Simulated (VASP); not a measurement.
Here is a VASP 6.6.1 calculation.

The input INCAR:

```
SYSTEM = MgCd3Te4
ALGO = Normal ; EDIFF = 1E-6
ENCUT = 600 ; GGA = PE
GGA_COMPAT = .False. ; ISIF = 2
ISMEAR = 0 ; LASPH = .True.
LCHARG = .True. ; LELF = .True.
LREAL = .False. ; LVHAR = .True.
LWAVE = .False. ; NBANDS = 41
NELM = 120 ; PREC = Accurate
SIGMA = 0.1
```

The input KPOINTS:

```
k-points
0
Gamma
  4 4 2
  0 0 0
```

POSCAR

```
MgCd3Te4
1.0
    4.6725677954      0.0000000000      0.0000000000
    0.0000000000      4.6725677954      0.0000000000
    0.0000000000      0.0000000000     13.0638070965
Mg Cd Te
1 3 4
Direct
    0.5000000000      0.5000000000      0.0000000000
    0.0000000000      0.0000000000      0.7524898294
    0.0000000000      0.0000000000      0.2475101706
    0.5000000000      0.5000000000      0.5000000000
    0.5000000000      0.0000000000      0.8794491882
    0.0000000000      0.5000000000      0.1205508118
    0.5000000000      0.0000000000      0.3737271714
    0.0000000000      0.5000000000      0.6262728286
```

Potentials or basis: VASP PAW PBE potentials, release 64 (Mg, Cd, Te).

Command:

```console
$ cat potpaw_PBE.64/Mg/POTCAR potpaw_PBE.64/Cd/POTCAR potpaw_PBE.64/Te/POTCAR > POTCAR
$ mpirun -np 1 vasp_std > vasp.out
```

**Question.** Predict the largest force.

**Answer.** 0.017 eV/Å.

**Question.** Predict the pressure.

**Answer.** 0.2 GPa.

**Question.** Estimate the band gap on the k mesh.

**Answer.** 0.97 eV.

Forces in eV/Å, atoms in the order of the input:
```
Mg   0.000  0.000  0.000
Cd   0.000  0.000  0.005
Cd   0.000  0.000 -0.005
Cd   0.000  0.000  0.000
Te   0.000  0.000  0.017
Te   0.000  0.000 -0.017
Te   0.000  0.000  0.003
Te   0.000  0.000 -0.003
```

Caveat: spin-orbit coupling is left out, which moves the levels of the heavy elements.

The PBE single point behind this (8 atoms in its input) needed 5.5 min on one MPI rank of virtual AMD Turin. The host was shared with other jobs, which can slow a run.
